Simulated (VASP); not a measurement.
Write the native input for VASP 6.6.1 that does the following.

- Task: single point
- Functional: PBE
- Potentials or basis: VASP PAW PBE potentials, release 64 (Li_sv, H)
- Cutoff: 520 eV
- k mesh: 3 × 3 × 3
- Occupations: fermi-dirac, width 0.05 eV
- Spin: no spin polarisation
- Dipole correction: no
- Further INCAR settings: LREAL = Auto; ALGO = Normal; EDIFF = 1e-06; NBANDS = 38

The structure of Li16H (a cell with a defect) lies in POSCAR:

```
Li16H
1.0
    6.9800000000      0.0000000000      0.0000000000
    0.0000000000      6.9800000000      0.0000000000
    0.0000000000      0.0000000000      6.9800000000
Li H
16 1
Direct
    0.0001950727      0.0034984594      0.0229023461
    0.4995749808     -0.0071400281      0.0083713764
    0.0008744326      0.4801325934     -0.0155288211
    0.0000808944      0.0035906249      0.4780116041
    0.2674611733      0.2699117351      0.2503372992
    0.5003628311      0.5137906649     -0.0106373761
    0.4995262710     -0.0072341884      0.4922593035
    0.7353759957      0.2697929619      0.2503429076
    0.0008677847      0.4800867466      0.5166681773
    0.2286168836      0.7463874888      0.2499757411
    0.2614505306      0.2353804412      0.7501185154
    0.5003395104      0.5141868037      0.5111356344
    0.7736264810      0.7465779066      0.2500939723
    0.7398468840      0.2363598190      0.7501421042
    0.2426252857      0.7572845722      0.7497704589
    0.7589700381      0.7570551858      0.7498200173
    0.0001569902      0.8749447329      0.2500903595
```

The input as run:

INCAR

```
PREC = Accurate ; ENCUT = 520
EDIFF = 1E-6 ; ISMEAR = -1
SIGMA = 0.05 ; LREAL = Auto
LASPH = T ; NELM = 60
ALGO = Normal ; ISIF = 2
LWAVE = F ; LCHARG = T
GGA = PE ; LELF = T
LVHAR = T ; NBANDS = 38
```

KPOINTS

```
regular mesh
0
Gamma
  3 3 3
```

Potentials or basis: VASP PAW PBE potentials, release 64 (Li_sv, H).

The run is started by

```bash
$ cat potpaw_PBE.64/Li_sv/POTCAR potpaw_PBE.64/H/POTCAR > POTCAR
$ mpirun -np 1 vasp_std > vasp.out
```

It gave:

| Item | Value |
| --- | --- |
| Largest force | 0.022 eV/Å |
| Band gap on the k mesh | zero (an odd number of electrons rules out a gap without spin polarisation) |

It took 2.2 min on 1 thread of Intel(R) Xeon(R) 6975P-C (Granite Rapids), with other jobs on the host, peak memory 0.41 GiB.
